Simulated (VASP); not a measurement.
Set up this calculation in VASP 6.6.1, as the native input.

| Quantity | Value |
| --- | --- |
| Task | single point |
| Functional | PBE |
| Potentials or basis | VASP PAW PBE potentials, release 64 (Pb_d, I) |
| Cutoff | 500 eV |
| k mesh | 6 × 6 × 2 |
| Occupations | gaussian, width 0.01 eV |
| Spin | no spin polarisation |
| Dipole correction | no |
| Further INCAR settings | ALGO = Normal; EDIFF = 1e-06; NBANDS = 21 |

The structure of PbI2 lies in POSCAR:

```
PbI2
1.0
    4.5657260700      0.0000000000      0.0000000000
   -2.2828630350      3.9540347633      0.0000000000
    0.0000000000      0.0000000000      7.0410821704
Pb I
1 2
Direct
    0.0000000000      0.0000000000      0.0000000000
    0.3333333333      0.6666666667      0.2667794085
    0.6666666667      0.3333333333      0.7332205915
```

The input as run:

INCAR

```
SYSTEM = PbI2
PREC     = Accurate       ! precision mode
ENCUT    = 500            ! plane-wave cutoff, eV
EDIFF    = 1E-6           ! SCF threshold, eV
ISMEAR   = 0              ! smearing method
SIGMA    = 0.01           ! smearing width, eV
LREAL    = .FALSE.        ! projectors in reciprocal space
LASPH    = .TRUE.         ! aspherical terms in the spheres
NELM     = 120            ! most SCF steps
ALGO     = Normal         ! electronic algorithm
ISIF     = 2              ! what is computed and relaxed
LWAVE    = .FALSE.        ! write WAVECAR
LCHARG   = .FALSE.        ! write CHGCAR
GGA      = PE             ! functional
NBANDS   = 21             ! bands
GGA_COMPAT= .FALSE.
```

KPOINTS

```
Automatic mesh
0
G
  6 6 2
  0 0 0
```

Potentials or basis: VASP PAW PBE potentials, release 64 (Pb_d, I).

The run is started by

```bash
$ cat potpaw_PBE.64/Pb_d/POTCAR potpaw_PBE.64/I/POTCAR > POTCAR
$ mpirun -np 1 vasp_std > vasp.out
```

Results of the run:

```json
{
 "Pressure": "1.3 GPa",
 "Largest force": "0.044 eV/Å",
 "Band gap on the k mesh": "2.23 eV"
}
```

Caveat: the k points lie up to 0.45 Å⁻¹ apart; spin-orbit coupling is left out, which moves the levels of the heavy elements; this functional lacks dispersion, which binds layers or chains, so the pressure and a relaxed spacing across them are unreliable.

Wall time 62 s on 1 thread of Oxide Virtual Turin-like Processor (shared host), peak memory 0.21 GiB.
